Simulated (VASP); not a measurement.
Crystal: Er2AlAs3.

```
Er Al As
1.0
     3.93409    0.00000    0.00000
     0.00000    3.93409    0.00000
     0.00000    0.00000    8.68317
Er Al As
2 1 3
Direct
  0.00000 0.50000 0.73650
  0.50000 0.00000 0.26350
  0.00000 0.00000 0.00000
  0.50000 0.50000 0.00000
  0.00000 0.50000 0.38350
  0.50000 0.00000 0.61650
```

The cell was generated, and may not be a known phase.

- Program: VASP 6.6.1
- Task: relaxation of cell and atoms
- Functional: PBE
- Potentials or basis: VASP PAW PBE potentials, release 64 (Er_3, Al, As), 4f in core
- Cutoff: 500 eV
- k mesh: 4 × 4 × 2
- Occupations: gaussian, width 0.1 eV
- Spin: no spin polarisation

At the start: pressure -1.8 GPa; volume 22.40 Å³/atom.

Question: Where does the relaxation end?

Answer: Over 22 steps the energy falls by 172.8 meV/atom and the volume is 21.36 Å³/atom (-4.6 %); space group P-4m2 (No. 115, to 0.1 Å) before and after.

Step by step:
| step | energy change (eV) | largest force (eV/Å) | pressure (GPa) | volume (Å³) |
| --- | --- | --- | --- | --- |
| 1 | 0.0000 | 1.3589 | -1.75 | 134.39 |
| 2 | -0.1856 | 0.9839 | 0.84 | 129.67 |
| 3 | -0.2407 | 0.7321 | 3.71 | 125.51 |
| 4 | -0.3705 | 0.7030 | 2.72 | 127.13 |
| 5 | -0.6230 | 0.8045 | 0.54 | 132.09 |
| 6 | -0.4731 | 0.9299 | -2.26 | 142.39 |
| 7 | -0.6624 | 0.7483 | -0.57 | 135.57 |
| 8 | -0.6635 | 0.7543 | -0.43 | 135.09 |
| 9 | -0.7266 | 0.6235 | -0.68 | 134.87 |
| 10 | -0.8599 | 0.3295 | -1.32 | 134.14 |
| 11 | -0.9539 | 0.3293 | -2.54 | 132.38 |
| 12 | -0.9597 | 0.2765 | -1.85 | 133.31 |
| 13 | -0.9812 | 0.2798 | -2.18 | 132.92 |
| 14 | -0.9769 | 0.2752 | 2.80 | 123.57 |
| 15 | -1.0180 | 0.2895 | 0.07 | 128.24 |
| 16 | -1.0287 | 0.1800 | -0.11 | 128.25 |
| 17 | -1.0321 | 0.0740 | -0.26 | 128.25 |
| 18 | -1.0343 | 0.0677 | 0.52 | 127.17 |
| 19 | -1.0350 | 0.0667 | 0.27 | 127.52 |
| 20 | -1.0363 | 0.0581 | -0.08 | 128.24 |
| 21 | -1.0363 | 0.0584 | -0.08 | 128.22 |
| 22 | -1.0368 | 0.0180 | 0.00 | 128.15 |

Final structure:
```
Er Al As
1.0
     4.01307    0.00000    0.00000
     0.00000    4.01307    0.00000
     0.00000    0.00000    7.95721
Er Al As
2 1 3
Direct
  0.00000 0.50000 0.68518
  0.50000 0.00000 0.31482
  0.00000 0.00000 0.00000
  0.50000 0.50000 0.00000
  0.00000 0.50000 0.32247
  0.50000 0.00000 0.67753
```

Caveat: the k points lie up to 0.39 Å⁻¹ apart in the final cell, too coarse for converged energies and pressures of a metal.

The PBE cell relaxation behind this (6 atoms in its input) took 6.2 min (wall time) on one MPI rank of AMD EPYC 9R45 (Zen 5). Command: `mpirun -np 1 vasp_std > vasp.out`. The host was shared with other jobs, which can slow a run.
